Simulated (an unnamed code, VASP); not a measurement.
## LiF in VASP and in the unnamed code

The input INCAR:

```
SYSTEM = LiF
PREC = Accurate
ENCUT = 600
EDIFF = 1E-7
ISMEAR = -1
SIGMA = 0.03
LREAL = .FALSE.
LASPH = .TRUE.
NELM = 60
ALGO = Normal
ISIF = 3
LWAVE = .FALSE.
LCHARG = .FALSE.
GGA = PE
IBRION = 2
NSW = 100
EDIFFG = -0.005
```

The input KPOINTS:

```
Automatic mesh
0
G
  14 14 14
  0 0 0
```

POSCAR

```
LiF
1.0
    0.0000000000      2.2322827293      2.2322827293
    2.2322827293      0.0000000000      2.2322827293
    2.2322827293      2.2322827293      0.0000000000
Li F
1 1
Direct
    0.0000000000      0.0000000000      0.0000000000
    0.5000000000      0.5000000000      0.5000000000
```

Input for the unnamed code:

```yaml
crystal:
  lattice:
    - [0.0, 2.2322827293, 2.2322827293]
    - [2.2322827293, 0.0, 2.2322827293]
    - [2.2322827293, 2.2322827293, 0.0]
  atoms:
    - { symbol: Li, position: [0.0, 0.0, 0.0] }
    - { symbol: F, position: [0.5, 0.5, 0.5] }
kpoints:
  mp_grid: { grid: [14, 14, 14] }
scf:
  occupations: { method: fermi_dirac, width: 0.03 }
hamiltonian:
  xc: pbe
  pseudopotentials: { kind: paw }
output:
  forces: true
  stress: true
relax:
  f_tol: 0.005
  max_steps: 80
  cell: {}
```

Alike in both runs: task relaxation of cell and atoms; functional PBE; k mesh 14 × 14 × 14; occupations fermi-dirac, width 0.03 eV; no spin polarisation.

|  | VASP | unnamed code |
| --- | --- | --- |
| version | VASP 6.6.1 | unnamed code |
| potentials or method | VASP PAW PBE potentials, release 64 (Li_sv, F) | PAW with the unnamed code's default frozen-core files, scalar-relativistic |
| plane-wave cutoff (eV) | 600 | 420 |
| valence electrons in the cell | 10 | 10 |

```csv
,VASP,unnamed code,unnamed code less VASP
relaxed volume (Å³/atom),8.33,8.42,+0.088
relaxed length of the cell vector where the two differ most in proportion (Å),2.867,2.877,+0.0101
```

Noted on VASP's run: the cutoff is under 1.25 times that of the potentials, so the pressure is a little rough; the volume moved by over 15 %.
